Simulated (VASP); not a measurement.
# AlGaAs2 (an interface model) in VASP: notebook

AlGaAs2 (an interface model) is run at these levels: PBEsol; tasks: single point.

All numbers are computed with VASP 6.6.1; they aren't measurements. Logs are shortened: lines on timing, memory, paths and dates and some standing lists are left out, and cuts for length are marked.

## (1) The cell of the first run

The cell holds layers of an interface, 4 atoms: a = 4.002 Å, b = 5.660 Å, c = 4.011 Å, α = 90.00°, β = 90.00°, γ = 90.00°.

## (2) Single point, PBEsol

The input, INCAR:

```
SYSTEM = AlGaAs2
PREC     = Accurate       ! precision mode
ENCUT    = 400            ! plane-wave cutoff, eV
EDIFF    = 1E-6           ! SCF threshold, eV
ISMEAR   = -1             ! smearing method
SIGMA    = 0.05           ! smearing width, eV
LREAL    = .False.        ! projectors in reciprocal space
LASPH    = .True.         ! aspherical terms in the spheres
NELM     = 120            ! most SCF steps
ALGO     = Normal         ! electronic algorithm
ISIF     = 2              ! what is computed and relaxed
LWAVE    = .False.        ! write WAVECAR
LCHARG   = .False.        ! write CHGCAR
GGA      = PS             ! functional
NBANDS   = 21             ! bands
GGA_COMPAT= .False.
```

The input, KPOINTS:

```
regular mesh
0
Gamma
  4 3 4
  0 0 0
```

The input, POSCAR:

```
AlGaAs2
1.0
    2.8300000000     -2.8300000000      0.0000000000
    0.0000000000      0.0000000000      5.6600000000
   -2.8361680000     -2.8361680000      0.0000000000
Ga As Al
1 2 1
Direct
    0.9934840000      0.0034750000      0.9995250000
    0.9992090000      0.2490390000      0.4950560000
    0.5033660000      0.7541470000      0.9964680000
    0.4962740000      0.5002750000      0.4982540000
```

Potentials or basis: VASP PAW PBE potentials, release 64 (Ga_d, As, Al).

Command:

```
cat potpaw_PBE.64/Ga_d/POTCAR potpaw_PBE.64/As/POTCAR potpaw_PBE.64/Al/POTCAR > POTCAR
mpirun -np 1 vasp_std > vasp.out
```

OUTCAR:

```text
SYSTEM = AlGaAs2
   PREC = Accurate
   ENCUT = 400
   EDIFF = 1E-6
   ISMEAR = -1
   LREAL = .False.
   LASPH = .True.
   NELM = 120
   ISIF = 2
   GGA = PS

 ion  position               nearest neighbor table
   1  0.993  0.003  1.000-   3 2.42   2 2.43   2 2.45   3 2.48
   2  0.999  0.249  0.495-   1 2.43   4 2.45   1 2.45   4 2.46
   3  0.503  0.754  0.996-   1 2.42   4 2.46   4 2.47   1 2.48
   4  0.496  0.500  0.498-   2 2.45   3 2.46   2 2.46   3 2.47

  LATTYP: Found a simple orthorhombic cell.
 ALAT       =     4.0022243815
 B/A-ratio  =     1.0021795053
 C/A-ratio  =     1.4142135624

  Lattice vectors:

 A1 = (  -2.8300000000,   2.8300000000,   0.0000000000)
 A2 = (  -2.8361680000,  -2.8361680000,   0.0000000000)
 A3 = (   0.0000000000,   0.0000000000,   5.6600000000)

Analysis of symmetry for initial positions (statically):
=====================================================================
 Subroutine PRICEL returns:
 Original cell was already a primitive cell.

 Routine SETGRP: Setting up the symmetry group for a
 simple orthorhombic supercell.

 Subroutine GETGRP returns: Found  1 space group operations
 (whereof  1 operations were pure point group operations)
 out of a pool of  8 trial point group operations.

The static configuration has the point symmetry C_1 .

Analysis of symmetry for dynamics (positions and initial velocities):
=====================================================================
 Subroutine PRICEL returns:
 Original cell was already a primitive cell.

 Routine SETGRP: Setting up the symmetry group for a
 simple orthorhombic supercell.

 Subroutine GETGRP returns: Found  1 space group operations
 (whereof  1 operations were pure point group operations)
 out of a pool of  8 trial point group operations.

The dynamic configuration has the point symmetry C_1 .

 Subroutine INISYM returns: Found  1 space group operations
 (whereof  1 operations are pure point group operations),
 and found     1 'primitive' translations

----------------------------------------------------------------------------------------

                                     Primitive cell

  volume of cell :      90.8583

  direct lattice vectors                    reciprocal lattice vectors
     2.830000000 -2.830000000  0.000000000     0.176678445 -0.176678445  0.000000000
     0.000000000  0.000000000  5.660000000     0.000000000  0.000000000  0.176678445
    -2.836168000 -2.836168000  0.000000000    -0.176294211 -0.176294211  0.000000000

  length of vectors
     4.002224382  5.660000000  4.010947251     0.249861053  0.176678445  0.249317664

  position of ions in fractional coordinates (direct lattice)
     0.993484000  0.003475000  0.999525000
     0.999209000  0.249039000  0.495056000
     0.503366000  0.754147000  0.996468000
     0.496274000  0.500275000  0.498254000

  ion indices of the primitive-cell ions
   primitive index   ion index
                 1           1
                 2           2
                 3           3
                 4           4

----------------------------------------------------------------------------------------

 KPOINTS: regular mesh

Automatic generation of k-mesh.
 Grid dimensions read from file:
 generate k-points for:    4    3    4

 Generating k-lattice:

  Cartesian coordinates                     Fractional coordinates (reciprocal lattice)
     0.044169611 -0.044169611  0.000000000     0.250000000  0.000000000  0.000000000
     0.000000000  0.000000000  0.058892815     0.000000000  0.333333333  0.000000000
    -0.044073553 -0.044073553  0.000000000     0.000000000  0.000000000  0.250000000

  Length of vectors
     0.062465263  0.058892815  0.062329416

  Shift w.r.t. Gamma in fractional coordinates (k-lattice)
     0.000000000  0.000000000  0.000000000

 Subroutine IBZKPT returns following result:
 ===========================================

 Found     26 irreducible k-points:

 Following reciprocal coordinates:
            Coordinates               Weight
  0.000000  0.000000  0.000000      1.000000
  0.250000  0.000000  0.000000      2.000000
  0.500000  0.000000  0.000000      1.000000
  0.000000  0.333333  0.000000      2.000000
  0.250000  0.333333  0.000000      2.000000
  0.250000 -0.333333  0.000000      2.000000
[... 16 lines left out ...]
  0.000000  0.333333  0.500000      2.000000
  0.250000  0.333333  0.500000      2.000000
 [... further k-points ...]
   k-points           NKPTS =     26   k-points in BZ     NKDIM =     26   number of bands    NBANDS=     21
   number of dos      NEDOS =    301   number of ions     NIONS =      4
   total plane-waves  NPLWV =  31360
   dimension x,y,z NGX =    28 NGY =   40 NGZ =   28
   dimension x,y,z NGXF=    56 NGYF=   80 NGZF=   56
   ions per type =               1   2   1
   NGX,Y,Z   is equivalent  to a cutoff of  11.63, 11.75, 11.61 a.u.
   NGXF,Y,Z  is equivalent  to a cutoff of  23.26, 23.50, 23.21 a.u.
 SYSTEM =  AlGaAs2
   PREC   = accura    normal or accurate (medium, high low for compatibility)
   ISTART =      0    job   : 0-new  1-cont  2-samecut
   ICHARG =      2    charge: 1-file 2-atom 10-const
   ISPIN  =      1    spin polarized calculation?
   LNONCOLLINEAR =      F non collinear calculations
   LSORBIT =      F    spin-orbit coupling
   LASPH  =      T    aspherical Exc in radial PAW
   ENCUT  =  400.0 eV  29.40 Ry    5.42 a.u.   6.53  9.23  6.54*2*pi/ulx,y,z
   NELM   =    120;   NELMIN=  2; NELMDL= -5     # of ELM steps
   EDIFF  = 0.1E-05   stopping-criterion for ELM
   LREAL  =      F    real-space projection
   EDIFFG = 0.1E-04   stopping-criterion for IOM
   NSW    =      0    number of steps for IOM
   IBRION =     -1    ionic relax: 0-MD 1-quasi-New 2-CG
   NFREE  =      0    steps in history (QN), initial steepest desc. (CG)
   ISIF   =      2    stress and relaxation
   ISYM   =      2    0-nonsym 1-usesym 2-fastsym
   POTIM  = 0.5000    time-step for ionic-motion
   TEBEG  =    0.0;   TEEND  =   0.0 temperature during run
   PSTRESS=    0.0 pullay stress
   NELECT =      26.0000    total number of electrons
   NUPDOWN=      -1.0000    fix difference up-down
   EMIN   =  10.00;   EMAX   =-10.00  energy-range for DOS
   EFERMI =   0.00;   METHOD = LEGACY
   ISMEAR =    -1;   SIGMA  =   0.05  broadening in eV -4-tet -1-fermi 0-gaus
   EFERMI_NEDOS =   21; number of points for ismear=-14 and -15
   IALGO  =     38    algorithm
   IMIX   =      4    mixing-type and parameters
     AMIX     =   0.40;   BMIX     =  1.00
     AMIX_MAG =   1.60;   BMIX_MAG =  1.00
  volume/ion in A,a.u.               =      22.71       153.29
  Fermi-wavevector in a.u.,A,eV,Ry     =   1.078808  2.038652 15.834837  1.163828
  Thomas-Fermi vector in A             =   2.214757
   LORBIT       =      0    0 simple, 1 ext, 2 COOP (PROOUT), +10 PAW based schemes
   GGA     = PS    functional components
   LHFCALC =     F    Hartree Fock is set to
   AEXX    =    0.0000 exact exchange contribution
   IVDW    =     0    specifies the selected vdW correction
   LEPSILON=     F    determine dielectric tensor
   LRPA    =     F    only Hartree local field effects (RPA)
 non-spin polarized calculation
  energy-cutoff  :      400.00
  volume of cell :       90.86
 maximum number of plane-waves:      1675
 NGX is ok and might be reduce to    28
   NGX = 13   NGY = 19   NGZ = 13

 number of electron      26.0000003 magnetization

 Free energy of the ion-electron system (eV)
  ---------------------------------------------------
  ext. energy  EPLUGINS =         0.00000000
  ---------------------------------------------------
  free energy    TOTEN  =       -19.02274639 eV

  energy without entropy =      -19.02274213  energy(sigma->0) =      -19.02274426

 E-fermi :   4.3372     XC(G=0):  -9.4632

 val. band max:        3.8639092972   @ k =   0.0000   0.0000   0.0000
 cond. band min:       4.7997394650   @ k =   0.0000   0.0000   0.0000
 fundamental gap:      0.9358301677
 Fermi energy:         4.3371757046

 k-point     1 :       0.0000    0.0000    0.0000
  band No.  band energies     occupation
      1     -10.8776      2.00000
      2     -10.8030      2.00000
      3     -10.8009      2.00000
      4     -10.7627      2.00000
      5     -10.7316      2.00000
      6      -8.5283      2.00000
[... 13 lines left out ...]
     20      11.7642      0.00000
     21      13.1408      0.00000

 k-point     2 :       0.2500    0.0000    0.0000
  band No.  band energies     occupation
      1     -10.8682      2.00000
      2     -10.8209      2.00000
      3     -10.8017      2.00000
      4     -10.7567      2.00000
      5     -10.7363      2.00000
      6      -8.0916      2.00000
[... 13 lines left out ...]
     20      11.3605      0.00000
     21      11.8854      0.00000

 k-point     3 :       0.5000    0.0000    0.0000
  band No.  band energies     occupation
      1     -10.8643      2.00000
      2     -10.8343      2.00000
      3     -10.8007      2.00000
      4     -10.7503      2.00000
      5     -10.7411      2.00000
      6      -7.1696      2.00000
[... 13 lines left out ...]
     20       9.6539      0.00000
     21       9.8511      0.00000

 k-point     4 :       0.0000    0.3333    0.0000
  band No.  band energies     occupation
      1     -10.8812      2.00000
      2     -10.8034      2.00000
      3     -10.8012      2.00000
      4     -10.7618      2.00000
      5     -10.7316      2.00000
      6      -8.1570      2.00000
[... 13 lines left out ...]
     20      10.8815      0.00000
     21      11.8513      0.00000

 k-point     5 :       0.2500    0.3333    0.0000
  band No.  band energies     occupation
      1     -10.8716      2.00000
      2     -10.8207      2.00000
      3     -10.8020      2.00000
      4     -10.7556      2.00000
      5     -10.7363      2.00000
      6      -7.7598      2.00000
[... 13 lines left out ...]
     20      10.1160      0.00000
     21      10.2573      0.00000

 k-point     6 :       0.2500   -0.3333    0.0000
  band No.  band energies     occupation
      1     -10.8714      2.00000
      2     -10.8210      2.00000
      3     -10.8020      2.00000
      4     -10.7556      2.00000
      5     -10.7363      2.00000
      6      -7.7709      2.00000
[... 13 lines left out ...]
     20      10.2282      0.00000
     21      10.2736      0.00000

 k-point     7 :       0.5000    0.3333    0.0000
  band No.  band energies     occupation
      1     -10.8670      2.00000
      2     -10.8346      2.00000
      3     -10.8009      2.00000
      4     -10.7493      2.00000
      5     -10.7410      2.00000
      6      -7.0979      2.00000
[... 13 lines left out ...]
     20      11.5654      0.00000
     21      11.6942      0.00000
[... 291 lines left out ...]
      1     -10.8672      2.00000
      2     -10.8328      2.00000
      3     -10.7979      2.00000
      4     -10.7508      2.00000
      5     -10.7411      2.00000
      6      -7.1160      2.00000
[... 13 lines left out ...]
     20       9.6515      0.00000
     21       9.8389      0.00000

 k-point    21 :       0.2500    0.0000    0.5000
  band No.  band energies     occupation
      1     -10.8635      2.00000
      2     -10.8428      2.00000
      3     -10.7861      2.00000
      4     -10.7489      2.00000
      5     -10.7475      2.00000
      6      -6.7498      2.00000
[... 13 lines left out ...]
     20      12.3772      0.00000
     21      12.5500      0.00000

 k-point    22 :       0.5000    0.0000    0.5000
  band No.  band energies     occupation
      1     -10.8599      2.00000
      2     -10.8571      2.00000
      3     -10.7704      2.00000
      4     -10.7539      2.00000
      5     -10.7461      2.00000
      6      -6.3013      2.00000
[... 13 lines left out ...]
     20      14.0169      0.00000
     21      14.1659      0.00000

 k-point    23 :       0.0000    0.3333    0.5000
  band No.  band energies     occupation
      1     -10.8698      2.00000
      2     -10.8331      2.00000
      3     -10.7982      2.00000
      4     -10.7498      2.00000
      5     -10.7410      2.00000
      6      -7.0412      2.00000
[... 13 lines left out ...]
     20      11.5284      0.00000
     21      11.7507      0.00000

 k-point    24 :       0.2500    0.3333    0.5000
  band No.  band energies     occupation
      1     -10.8657      2.00000
      2     -10.8437      2.00000
      3     -10.7862      2.00000
      4     -10.7481      2.00000
      5     -10.7474      2.00000
      6      -6.6864      2.00000
[... 13 lines left out ...]
     20      10.3901      0.00000
     21      10.8661      0.00000

 [... further k-points ...]

------------------------ aborting loop because EDIFF is reached ----------------------------------------

  FORCE on cell =-STRESS in cart. coord.  units (eV):
  Direction    XX          YY          ZZ          XY          YZ          ZX
  --------------------------------------------------------------------------------------
  -------------------------------------------------------------------------------------
  Total        0.3746747      0.3893957     -0.1826672     -0.0844064     -0.4160898      0.1404166
  in kB        6.6069367      6.8665234     -3.2211163     -1.4884047     -7.3372411      2.4760780
  external PRESSURE =       3.4174479 kB  Pullay stress =       0.0000000 kB

 VOLUME and BASIS-vectors are now :
 -----------------------------------------------------------------------------
  energy-cutoff  :      400.00
  volume of cell :       90.86
      direct lattice vectors                 reciprocal lattice vectors
     2.830000000 -2.830000000  0.000000000     0.176678445 -0.176678445  0.000000000
     0.000000000  0.000000000  5.660000000     0.000000000  0.000000000  0.176678445
    -2.836168000 -2.836168000  0.000000000    -0.176294211 -0.176294211  0.000000000

 POSITION                                       TOTAL-FORCE (eV/Angst)
 -----------------------------------------------------------------------------------
     -0.02326     -5.64638      0.01967         0.349525     -0.124252     -0.110409
      1.42370     -4.23182      1.40956        -0.199308     -0.038200      0.199758
     -1.40162     -4.25068      4.26847        -0.302736      0.207987     -0.223140
     -0.00868     -2.81759      2.83156         0.152520     -0.045536      0.133790
 -----------------------------------------------------------------------------------
    total drift:                                0.000465     -0.000805      0.000081

  FREE ENERGIE OF THE ION-ELECTRON SYSTEM (eV)
  ---------------------------------------------------
  free  energy   TOTEN  =       -19.0227463865 eV

  energy  without entropy=      -19.0227421273  energy(sigma->0) =      -19.02274426
```

Run time: 31 s. Hardware: 1 thread of Intel Xeon Platinum 8259CL at 2.50GHz (Skylake/Cascade Lake), shared host; peak memory 0.19 GiB.

Results:

| Property | Result |
| --- | --- |
| Free energy | -19.0227 eV |
| Pressure | 0.3 GPa |
| Largest force | 0.430 eV/Å |
| Band gap on the k mesh | 0.94 eV, direct |

Forces in eV/Å, atoms in the order of the input:
```
Ga   0.350 -0.124 -0.110
As  -0.199 -0.038  0.200
As  -0.303  0.208 -0.223
Al   0.153 -0.046  0.134
```

Levels at points of the mesh, in eV from the valence-band top:
```
           k point  band 9  band 10  band 11  band 12  band 13  band 14  band 15  band 16  band 17  band 18
(0.00, 0.00, 0.00)   -2.53    -2.51    -0.17    -0.08     0.00     0.94     1.28     1.99     3.83     3.87
(0.50, 0.00, 0.00)   -4.78    -3.25    -3.18    -1.22    -1.08     2.70     3.09     5.42     5.54     5.61
(0.00, 0.00, 0.50)   -4.72    -3.26    -3.20    -1.15    -1.11     2.78     3.06     5.42     5.60     5.67
(0.50, 0.00, 0.50)   -5.65    -2.57    -2.53    -2.48    -2.46     1.20     1.29     1.41     2.22     9.95
```

Caveat: the PAW data sets were made with another functional, which shifts forces and pressure a little.

## (3) Single point, PBEsol

The input, INCAR:

```
PREC = Accurate ; ENCUT = 400
EDIFF = 1E-6 ; ISMEAR = -1
SIGMA = 0.05 ; LREAL = F
LASPH = T ; NELM = 120
ALGO = Normal ; ISIF = 2
LWAVE = F ; LCHARG = F
GGA = PS ; NBANDS = 21
GGA_COMPAT = F
```

The input, KPOINTS:

```
regular mesh
0
Gamma
  4 3 4
```

POSCAR is that of step 2.

Potentials or basis: VASP PAW PBE potentials, release 64 (Ga_d, As, Al).

Command:

```
cat potpaw_PBE.64/Ga_d/POTCAR potpaw_PBE.64/As/POTCAR potpaw_PBE.64/Al/POTCAR > POTCAR
mpirun -np 1 vasp_std > vasp.out
```

It took 38 s on 1 thread of Intel Xeon Platinum 8259CL at 2.50GHz (Skylake/Cascade Lake), shared host; peak memory 0.19 GiB.

It converged, with:

```yaml
Free_energy: -19.0227 eV
Pressure: 0.3 GPa
Largest_force: 0.430 eV/Å
Band_gap_on_the_k_mesh: 0.94 eV, direct
```

Forces in eV/Å, atoms in the order of the input:
```
Ga   0.350 -0.124 -0.110
As  -0.199 -0.038  0.200
As  -0.303  0.208 -0.223
Al   0.153 -0.046  0.134
```

Stress tensor (GPa, compression positive):
```
 0.66 -0.15  0.25
-0.15  0.69 -0.73
 0.25 -0.73 -0.32
```

Levels at points of the mesh, in eV from the valence-band top:
```tsv
k point	band 9	band 10	band 11	band 12	band 13	band 14	band 15	band 16	band 17	band 18
(0.00, 0.00, 0.00)	-2.53	-2.51	-0.17	-0.08	0.00	0.94	1.28	1.99	3.83	3.87
(0.50, 0.00, 0.00)	-4.78	-3.25	-3.18	-1.22	-1.08	2.70	3.09	5.42	5.54	5.61
(0.00, 0.00, 0.50)	-4.72	-3.26	-3.20	-1.15	-1.11	2.78	3.06	5.42	5.60	5.67
(0.50, 0.00, 0.50)	-5.65	-2.57	-2.53	-2.48	-2.46	1.20	1.29	1.41	2.22	9.95
```

Caveat: the PAW data sets were made with another functional, which shifts forces and pressure a little.
